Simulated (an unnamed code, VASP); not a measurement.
**Two plane-wave programs on C**

```
CELL_PARAMETERS angstrom
2.54575 -0.13863 -0.13863
-1.39293 2.27400 -0.05074
-0.68360 -0.68360 12.55340
ATOMIC_POSITIONS crystal
C 0.00000 0.00000 0.18686
C 0.00000 0.00000 0.68686
C 0.00000 0.00000 0.31314
C 0.00000 0.00000 0.81314
C 0.33333 0.66667 0.52077
C 0.66667 0.33333 0.02077
C 0.33333 0.66667 0.97923
C 0.66667 0.33333 0.47923
C 0.33333 0.66667 0.64510
C 0.66667 0.33333 0.14510
C 0.33333 0.66667 0.85490
C 0.66667 0.33333 0.35490
```

Change from the starting cell: equal engineering shear yz, xz and xy -0.1100, equal normal strain along x, y and z +0.0100.

Alike in both runs: task single point; functional PBE; k mesh 12 × 12 × 2; occupations gaussian, width 0.05 eV; no spin polarisation.

|  | VASP | unnamed code |
| --- | --- | --- |
| version | VASP 6.6.1 | unnamed code |
| potentials or method | VASP PAW PBE potentials, release 64 (C) | scalar-relativistic, plane waves, PAW |
| plane-wave cutoff (eV) | 520 | 520 |
| valence electrons in the cell | 48 | 48 |

The unnamed code gave:

* gap on the k mesh at the Fermi level (eV): 1.32
* least direct gap on the mesh (eV): 2.48
* pressure (GPa): -1.4
* traceless stress, the component that is largest in VASP (GPa): 55.97
* rms of the force components (eV/Å): 0.618

Task: Which values does VASP return?

Result: gap on the k mesh at the Fermi level (eV): 1.31; least direct gap on the mesh (eV): 2.47; pressure (GPa): -0.8; traceless stress, the component that is largest in VASP (GPa): 56.20; rms of the force components (eV/Å): 0.635.

Atom by atom the forces differ by 0.020 eV/Å (rms over components). The functional is the same, so the differences come from potentials, cutoffs and numerics.

How long it took:

- unnamed code: 26 s of wall time on 2 threads of an Arm Neoverse N1, started by `dft run input.yaml --threads 2 --pin off --max-ram 4096MiB --backend cpu --events-out ev --progress --plain --runs-dir out`.

Each run was timed once on a host shared with other jobs, which can slow it. A time includes anything else that the run computed. The unnamed code was a development build.
